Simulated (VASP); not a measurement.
Wanted: the native input for a VASP 6.6.1 run.

* Task: single point
* Functional: LDA
* Potentials or basis: VASP PAW LDA potentials, release 64 (Ga_d, As)
* Cutoff: 500 eV
* k mesh: 7 × 7 × 7
* Occupations: fermi-dirac, width 0.1 eV
* Spin: no spin polarisation
* Dipole correction: no
* Further INCAR settings: ALGO = Normal; EDIFF = 1e-06; NBANDS = 16

The structure of GaAs lies in POSCAR:

```
GaAs
1.0
    0.0000000000      2.8750910000      2.8750910000
    2.8750910000      0.0000000000      2.8750910000
    2.8750910000      2.8750910000      0.0000000000
Ga As
1 1
Direct
    0.0000000000      0.0000000000      0.0000000000
    0.2500000000      0.2500000000      0.2500000000
```

These files were run (other wordings do the same):

INCAR

```
PREC     = Accurate       # precision mode
ENCUT    = 500            # plane-wave cutoff, eV
EDIFF    = 1E-6           # SCF threshold, eV
ISMEAR   = -1             # smearing method
SIGMA    = 0.1            # smearing width, eV
LREAL    = False          # projectors in reciprocal space
LASPH    = True           # aspherical terms in the spheres
NELM     = 120            # most SCF steps
ALGO     = Normal         # electronic algorithm
ISIF     = 2              # what is computed and relaxed
LWAVE    = False          # write WAVECAR
LCHARG   = True           # write CHGCAR
GGA      = CA             # functional
LELF     = True           # ELF
LVHAR    = True         
NBANDS   = 16             # bands
GGA_COMPAT= False
```

KPOINTS

```
regular mesh
0
Gamma
  7 7 7
```

Potentials or basis: VASP PAW LDA potentials, release 64 (Ga_d, As).

Launch:

```console
$ cat potpaw_LDA.64/Ga_d/POTCAR potpaw_LDA.64/As/POTCAR > POTCAR
$ mpirun -np 1 vasp_std > vasp.out
```

It gave:

* Pressure: -4.5 GPa
* Band gap on the k mesh: zero (filled and empty bands touch)

Caveat: the cell stands under tension; semilocal functionals underestimate gaps, and a narrow one can read as zero.

Wall time 7.9 s on 1 thread of Intel Xeon 8481C (shared host), peak memory 0.15 GiB.
